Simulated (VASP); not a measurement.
# Al4C (P1) in VASP: relaxation of cell and atoms with PBE

Aim: the relaxation of cell and atoms of Al4C with PBE.

All numbers are computed with VASP 6.6.1; they aren't measurements. Logs are shortened: lines on timing, memory, paths and dates and some standing lists are left out, and cuts for length are marked.

**1. The cell of the first run**

The typed cell holds 10 atoms: a = 3.089 Å, b = 3.127 Å, c = 17.296 Å, α = 90.75°, β = 87.77°, γ = 120.53°.

**2. Relaxation of cell and atoms, PBE**

INCAR

```
PREC = Accurate
ENCUT = 600
EDIFF = 1E-6
ISMEAR = 0
SIGMA = 0.2
LREAL = False
LASPH = True
NELM = 80
ALGO = Normal
ISIF = 3
LWAVE = False
LCHARG = False
GGA = PE
IBRION = 2
NSW = 80
EDIFFG = -0.025
```

KPOINTS

```
Automatic mesh
0
Gamma
  9 9 2
```

POSCAR

```
Al4C
1.0
    3.0881465145     -0.0254289747      0.0589166883
   -1.5660953953      2.7062321005     -0.0199777820
    0.3428858651      0.0637110431     17.2929314342
Al C
8 2
Direct
    0.3087905483      0.6701372205      0.4444010719
    0.3442701371      0.6825174233      0.9422788978
    0.2846753723      0.6474315350      0.1838182606
    0.3458063225      0.6895424930      0.6901753964
    0.6956653671      0.3451787352      0.0598938766
    0.6623920112      0.3482747430      0.5586283471
    0.6714120291      0.3116018963      0.3162659569
    0.6695323376      0.3211446325      0.8102070787
    1.0281687697      0.0177441351      0.4972699577
   -0.0107128950     -0.0335728138      0.9970611563
```

Potentials or basis: VASP PAW PBE potentials, release 64 (Al, C).

Run with:

```
$ cat potpaw_PBE.64/Al/POTCAR potpaw_PBE.64/C/POTCAR > POTCAR
$ mpirun -np 1 vasp_std > vasp.out
```

OUTCAR:

```text
PREC = Accurate
   ENCUT = 600
   EDIFF = 1E-6
   ISMEAR = 0
   LREAL = False
   LASPH = True
   NELM = 80
   ISIF = 3
   GGA = PE
   IBRION = 2
   NSW = 80
   EDIFFG = -0.025

 ion  position               nearest neighbor table
   1  0.309  0.670  0.444-   9 1.91   9 1.98   9 2.15   6 2.57   6 2.70   6 2.73   7 2.80   7 2.84
                             7 2.91
   2  0.344  0.683  0.942-  10 1.94  10 2.00  10 2.14   5 2.62   5 2.72   5 2.80   8 2.85   8 2.90
                             8 2.96
   3  0.285  0.647  0.184-   5 2.70   7 2.76   5 2.84   5 2.84   7 2.92   7 3.05
   4  0.346  0.690  0.690-   8 2.69   8 2.70   8 2.83   6 2.85   6 2.88   6 2.97
   5  0.696  0.345  0.060-  10 1.99  10 2.09  10 2.21   2 2.62   3 2.70   2 2.72   2 2.80   3 2.84
                             3 2.84
   6  0.662  0.348  0.559-   9 2.03   9 2.08   9 2.13   1 2.57   1 2.70   1 2.73   4 2.85   4 2.88
                             4 2.97
   7  0.671  0.312  0.316-   3 2.76   1 2.80   1 2.84   1 2.91   3 2.92   3 3.05
   8  0.670  0.321  0.810-   4 2.69   4 2.70   4 2.83   2 2.85   2 2.90   2 2.96
   9  0.028  0.018  0.497-   1 1.91   1 1.98   6 2.03   6 2.08   6 2.13   1 2.15
  10  0.989  0.966  0.997-   2 1.94   5 1.99   2 2.00   5 2.09   2 2.14   5 2.21

  LATTYP: Found a triclinic cell.
 ALAT       =     3.0888131546
 B/A-ratio  =     1.0122913592
 C/A-ratio  =     5.5997067354
 COS(alpha) =     0.0131290877
 COS(beta)  =     0.0388597974
 COS(gamma) =     0.5080045181

  Lattice vectors:

 A1 = (  -3.0881465145,   0.0254289747,  -0.0589166883)
 A2 = (  -1.5660953953,   2.7062321005,  -0.0199777820)
 A3 = (  -0.3428858651,  -0.0637110431, -17.2929314342)

Analysis of symmetry for initial positions (statically):
=====================================================================
 Subroutine PRICEL returns:
 Original cell was already a primitive cell.

 Routine SETGRP: Setting up the symmetry group for a
 triclinic supercell.

 Subroutine GETGRP returns: Found  1 space group operations
 (whereof  1 operations were pure point group operations)
 out of a pool of  2 trial point group operations.

The static configuration has the point symmetry C_1 .

Analysis of symmetry for dynamics (positions and initial velocities):
=====================================================================
 Subroutine PRICEL returns:
 Original cell was already a primitive cell.

 Routine SETGRP: Setting up the symmetry group for a
 triclinic supercell.

 Subroutine GETGRP returns: Found  1 space group operations
 (whereof  1 operations were pure point group operations)
 out of a pool of  2 trial point group operations.

The dynamic configuration has the point symmetry C_1 .

 Subroutine INISYM returns: Found  1 space group operations
 (whereof  1 operations are pure point group operations),
 and found     1 'primitive' translations

----------------------------------------------------------------------------------------

                                     Primitive cell

  volume of cell :     143.7761

  direct lattice vectors                    reciprocal lattice vectors
     3.088146514 -0.025428975  0.058916688     0.325505881  0.188317351 -0.007147965
    -1.566095395  2.706232100 -0.019977782     0.003084624  0.371291977 -0.001429085
     0.342885865  0.063711043 17.292931434    -0.001105429 -0.000212656  0.057849798

  length of vectors
     3.088813155  3.126778867 17.296447826     0.376123114  0.371307540  0.057860749

  position of ions in fractional coordinates (direct lattice)
     0.308790548  0.670137221  0.444401072
     0.344270137  0.682517423  0.942278898
     0.284675372  0.647431535  0.183818261
     0.345806323  0.689542493  0.690175396
     0.695665367  0.345178735  0.059893877
     0.662392011  0.348274743  0.558628347
     0.671412029  0.311601896  0.316265957
     0.669532338  0.321144633  0.810207079
     0.028168770  0.017744135  0.497269958
     0.989287105  0.966427186  0.997061156

  ion indices of the primitive-cell ions
   primitive index   ion index
                 1           1
                 2           2
                 3           3
                 4           4
                 5           5
                 6           6
                 7           7
                 8           8
                 9           9
                10          10

----------------------------------------------------------------------------------------

 KPOINTS: Automatic mesh

Automatic generation of k-mesh.
 Grid dimensions read from file:
 generate k-points for:    9    9    2

 Generating k-lattice:

  Cartesian coordinates                     Fractional coordinates (reciprocal lattice)
     0.036167320  0.020924150 -0.000794218     0.111111111 -0.000000000  0.000000000
     0.000342736  0.041254664 -0.000158787    -0.000000000  0.111111111  0.000000000
    -0.000552714 -0.000106328  0.028924899    -0.000000000  0.000000000  0.500000000

  Length of vectors
     0.041791457  0.041256393  0.028930375

  Shift w.r.t. Gamma in fractional coordinates (k-lattice)
     0.000000000  0.000000000  0.000000000

 Subroutine IBZKPT returns following result:
 ===========================================

 Found     82 irreducible k-points:

 Following reciprocal coordinates:
            Coordinates               Weight
  0.000000  0.000000  0.000000      1.000000
  0.111111 -0.000000 -0.000000      2.000000
  0.222222  0.000000  0.000000      2.000000
  0.333333  0.000000  0.000000      2.000000
  0.444444  0.000000  0.000000      2.000000
 -0.000000  0.111111  0.000000      2.000000
[... 16 lines left out ...]
 -0.111111  0.222222  0.000000      2.000000
 -0.000000  0.333333  0.000000      2.000000
 [... further k-points ...]
   k-points           NKPTS =     82   k-points in BZ     NKDIM =     82   number of bands    NBANDS=     22
   number of dos      NEDOS =    301   number of ions     NIONS =     10
   total plane-waves  NPLWV = 109760
   dimension x,y,z NGX =    28 NGY =   28 NGZ =  140
   dimension x,y,z NGXF=    56 NGYF=   56 NGZF=  280
   ions per type =               8   2
   NGX,Y,Z   is equivalent  to a cutoff of  15.07, 14.89, 13.46 a.u.
   NGXF,Y,Z  is equivalent  to a cutoff of  30.14, 29.77, 26.91 a.u.
 SYSTEM =  unknown system
   PREC   = accura    normal or accurate (medium, high low for compatibility)
   ISTART =      0    job   : 0-new  1-cont  2-samecut
   ICHARG =      2    charge: 1-file 2-atom 10-const
   ISPIN  =      1    spin polarized calculation?
   LNONCOLLINEAR =      F non collinear calculations
   LSORBIT =      F    spin-orbit coupling
   LASPH  =      T    aspherical Exc in radial PAW
   ENCUT  =  600.0 eV  44.10 Ry    6.64 a.u.   6.17  6.24 34.55*2*pi/ulx,y,z
   NELM   =     80;   NELMIN=  2; NELMDL= -5     # of ELM steps
   EDIFF  = 0.1E-05   stopping-criterion for ELM
   LREAL  =      F    real-space projection
   EDIFFG = -.3E-01   stopping-criterion for IOM
   NSW    =     80    number of steps for IOM
   IBRION =      2    ionic relax: 0-MD 1-quasi-New 2-CG
   NFREE  =      1    steps in history (QN), initial steepest desc. (CG)
   ISIF   =      3    stress and relaxation
   ISYM   =      2    0-nonsym 1-usesym 2-fastsym
   POTIM  = 0.5000    time-step for ionic-motion
   TEBEG  =    0.0;   TEEND  =   0.0 temperature during run
   PSTRESS=    0.0 pullay stress
   NELECT =      32.0000    total number of electrons
   NUPDOWN=      -1.0000    fix difference up-down
   EMIN   =  10.00;   EMAX   =-10.00  energy-range for DOS
   EFERMI =   0.00;   METHOD = LEGACY
   ISMEAR =     0;   SIGMA  =   0.20  broadening in eV -4-tet -1-fermi 0-gaus
   EFERMI_NEDOS =   21; number of points for ismear=-14 and -15
   IALGO  =     38    algorithm
   IMIX   =      4    mixing-type and parameters
     AMIX     =   0.40;   BMIX     =  1.00
     AMIX_MAG =   1.60;   BMIX_MAG =  1.00
  volume/ion in A,a.u.               =      14.38        97.02
  Fermi-wavevector in a.u.,A,eV,Ry     =   0.992116  1.874828 13.392145  0.984295
  Thomas-Fermi vector in A             =   2.123906
   LORBIT       =      0    0 simple, 1 ext, 2 COOP (PROOUT), +10 PAW based schemes
   GGA     = PE    functional components
   LHFCALC =     F    Hartree Fock is set to
   AEXX    =    0.0000 exact exchange contribution
   IVDW    =     0    specifies the selected vdW correction
   LEPSILON=     F    determine dielectric tensor
   LRPA    =     F    only Hartree local field effects (RPA)
 conjugate gradient relaxation of ions
 non-spin polarized calculation
 Gauss-broadening in eV      SIGMA  =   0.20
  energy-cutoff  :      600.00
  volume of cell :      143.78
 maximum number of plane-waves:      4832
 NGX is ok and might be reduce to    28
   NGX = 13   NGY = 13   NGZ = 69

--------------------------------------- Ionic step        1  -------------------------------------------

 number of electron      32.0000000 magnetization

 Free energy of the ion-electron system (eV)
  ---------------------------------------------------
  ext. energy  EPLUGINS =         0.00000000
  ---------------------------------------------------
  free energy    TOTEN  =       -47.38352535 eV

  energy without entropy =      -47.33763716  energy(sigma->0) =      -47.36058126

------------------------ aborting loop because EDIFF is reached ----------------------------------------

  FORCE on cell =-STRESS in cart. coord.  units (eV):
  Direction    XX          YY          ZZ          XY          YZ          ZX
  --------------------------------------------------------------------------------------
  -------------------------------------------------------------------------------------
  Total        0.6615369     -0.9889024      7.1710651      0.9429788     -0.2914072     -2.4825201
  in kB        7.3718756    -11.0198927     79.9111935     10.5081405     -3.2473141    -27.6641117
  external PRESSURE =      25.4210588 kB  Pullay stress =       0.0000000 kB
[... 113 lines left out ...]
  FREE ENERGIE OF THE ION-ELECTRON SYSTEM (eV)
  ---------------------------------------------------
  free  energy   TOTEN  =       -47.8252187379 eV

  energy  without entropy=      -47.7787292540  energy(sigma->0) =      -47.80197400

[... ionic steps 4 to 13 ...]

--------------------------------------- Ionic step       14  -------------------------------------------

 number of electron      32.0000000 magnetization

------------------------ aborting loop because EDIFF is reached ----------------------------------------
[... 83 lines left out ...]
--------------------------------------- Ionic step       16  -------------------------------------------

 number of electron      32.0000000 magnetization

 Free energy of the ion-electron system (eV)
  ---------------------------------------------------
  ext. energy  EPLUGINS =         0.00000000
  ---------------------------------------------------
  free energy    TOTEN  =       -47.94525803 eV

  energy without entropy =      -47.90881509  energy(sigma->0) =      -47.92703656

 E-fermi :   7.6509     XC(G=0): -10.3584

 val. band max:        7.6432504368   @ k =   0.2222   0.3333   0.5000
 cond. band min:       7.6667026031   @ k =   0.4444   0.2222   0.5000
 fundamental gap:      0.0234521663
 Fermi energy:         7.6508784225

 k-point     1 :       0.0000    0.0000    0.0000
  band No.  band energies     occupation
      1      -6.4571      2.00000
      2      -6.4519      2.00000
      3      -2.3135      2.00000
      4      -1.9000      2.00000
      5      -1.1768      2.00000
      6       0.4270      2.00000
[... 589 lines left out ...]
     21      10.8836      0.00000
     22      11.4653      0.00000

 [... further k-points ...]
[... 5 lines left out ...]
  --------------------------------------------------------------------------------------
  -------------------------------------------------------------------------------------
  Total        0.0392255      0.0339067      0.0274798     -0.0088481      0.0200288     -0.0376269
  in kB        0.4355930      0.3765284      0.3051583     -0.0982571      0.2224165     -0.4178406
  external PRESSURE =       0.3724266 kB  Pullay stress =       0.0000000 kB
[... 25 lines left out ...]
  FREE ENERGIE OF THE ION-ELECTRON SYSTEM (eV)
  ---------------------------------------------------
  free  energy   TOTEN  =       -47.9452580252 eV

  energy  without entropy=      -47.9088150878  energy(sigma->0) =      -47.92703656

 reached required accuracy - stopping structural energy minimisation
```

Run time: 61 min. Hardware: 1 thread of Intel Xeon Platinum 8259CL at 2.50GHz (Skylake/Cascade Lake), shared host; peak memory 0.5 GiB.

Results:

```yaml
Free_energy: -47.9453 eV
Relaxed_volume: 14.43 Å³/atom
Relaxed_cell: a = 3.073 Å, b = 3.073 Å, c = 17.634 Å, α = 90.63°, β = 89.22°, γ = 119.97°
Space_group_after_relaxing_to_0.05_Å: C2 (No. 5)
Energy_gained_by_relaxing: 56.2 meV/atom
Ionic_steps: 16
Pressure_after_relaxing: 0.0 GPa
Largest_force_after_relaxing: 0.024 eV/Å
Band_gap_on_the_k_mesh: zero (band 16 reaches 10.54 eV, above the bottom of band 17 at 6.33 eV)
```

Forces on the atoms (eV/Å):
```
Al  -0.002 -0.009 -0.010
Al  -0.015  0.000 -0.007
Al   0.007  0.007  0.006
Al   0.002  0.003 -0.006
Al   0.012 -0.008  0.014
Al   0.014 -0.008  0.002
Al   0.010  0.022 -0.001
Al  -0.009 -0.009  0.008
C   -0.012 -0.008 -0.005
C   -0.007  0.009 -0.002
```

The path:
| step | energy change (eV) | largest force (eV/Å) | pressure (GPa) | volume (Å³) |
| --- | --- | --- | --- | --- |
| 1 | 0.0000 | 2.3272 | 2.54 | 143.78 |
| 2 | -0.4174 | 0.8678 | -3.34 | 148.49 |
| 3 | -0.4417 | 0.7851 | -2.41 | 147.54 |
| 4 | -0.5348 | 0.2682 | 0.45 | 143.81 |
| 5 | -0.5348 | 0.2696 | 0.44 | 143.83 |
| 6 | -0.5465 | 0.1699 | 0.10 | 144.34 |
| 7 | -0.5484 | 0.1362 | -0.09 | 144.65 |
| 8 | -0.5521 | 0.1195 | -0.16 | 144.61 |
| 9 | -0.5534 | 0.1267 | -0.22 | 144.57 |
| 10 | -0.5561 | 0.1135 | 0.09 | 144.18 |
| 11 | -0.5569 | 0.1109 | 0.40 | 143.81 |
| 12 | -0.5592 | 0.0768 | 0.22 | 144.03 |
| 13 | -0.5606 | 0.0689 | -0.04 | 144.37 |
| 14 | -0.5614 | 0.0340 | -0.04 | 144.36 |
| 15 | -0.5615 | 0.0292 | -0.04 | 144.36 |
| 16 | -0.5617 | 0.0238 | 0.04 | 144.28 |

Final structure:
```yaml
crystal:
  lattice:
    - [3.07339, 0.00086, 0.02086]
    - [-1.53599, 2.66185, -0.01688]
    - [0.12012, -0.04311, 17.63396]
  atoms:
    - { symbol: Al, position: [0.33894, 0.67389, 0.44085] }
    - { symbol: Al, position: [0.34037, 0.66052, 0.94064] }
    - { symbol: Al, position: [0.31986, 0.65453, 0.18861] }
    - { symbol: Al, position: [0.33628, 0.67400, 0.68876] }
    - { symbol: Al, position: [0.66517, 0.33103, 0.05916] }
    - { symbol: Al, position: [0.66464, 0.34463, 0.55941] }
    - { symbol: Al, position: [0.65371, 0.32076, 0.31130] }
    - { symbol: Al, position: [0.67631, 0.33591, 0.81123] }
    - { symbol: C, position: [0.00204, 0.00920, 0.50014] }
    - { symbol: C, position: [0.00268, 0.99554, 0.99991] }
```

Levels at points of the mesh, in eV from the Fermi level:
```csv
k point,band 13,band 14,band 15,band 16,band 17,band 18,band 19,band 20
"(0.00, 0.00, 0.00)",-0.44,-0.44,0.28,2.86,4.89,6.22,6.46,7.03
"(0.00, 0.00, 0.50)",-0.44,-0.44,1.59,1.60,5.86,5.87,6.57,6.58
```
